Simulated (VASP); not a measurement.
A run of VASP 6.6.1 is set up as follows.

INCAR

```
SYSTEM = Fe
ALGO = Normal ; EDIFF = 1E-6
ENCUT = 600 ; GGA = PE
GGA_COMPAT = .FALSE. ; ISIF = 2
ISMEAR = 0 ; ISPIN = 2
LASPH = .TRUE. ; LCHARG = .FALSE.
LMAXMIX = 4 ; LORBIT = 11
LREAL = .FALSE. ; LWAVE = .FALSE.
MAGMOM = 4 ; NBANDS = 14
NELM = 200 ; PREC = Accurate
SIGMA = 0.1
```

Contents of KPOINTS:

```
k-points
0
G
  13 13 13
  0 0 0
```

The input POSCAR:

```
Fe
1.0
   -1.4550000000      1.4550000000      1.4550000000
    1.4550000000     -1.4550000000      1.4550000000
    1.4550000000      1.4550000000     -1.4550000000
Fe
1
Direct
    0.0000000000      0.0000000000      0.0000000000
```

Potentials or basis: VASP PAW PBE potentials, release 64 (Fe).

Command:

```console
$ cat potpaw_PBE.64/Fe/POTCAR > POTCAR
$ mpirun -np 1 vasp_std > vasp.out
```

Predict the site moments.

Fe +2.38 μB.

What does it give for the pressure?

-11.7 GPa.

Predict the net moment.

2.37 μB per cell.

Caveat: the cell stands under tension.

Time and hardware: the PBE single point behind this took 34 s of wall time on one MPI rank of Intel Xeon 8481C. The host was shared with other jobs, which can slow a run.
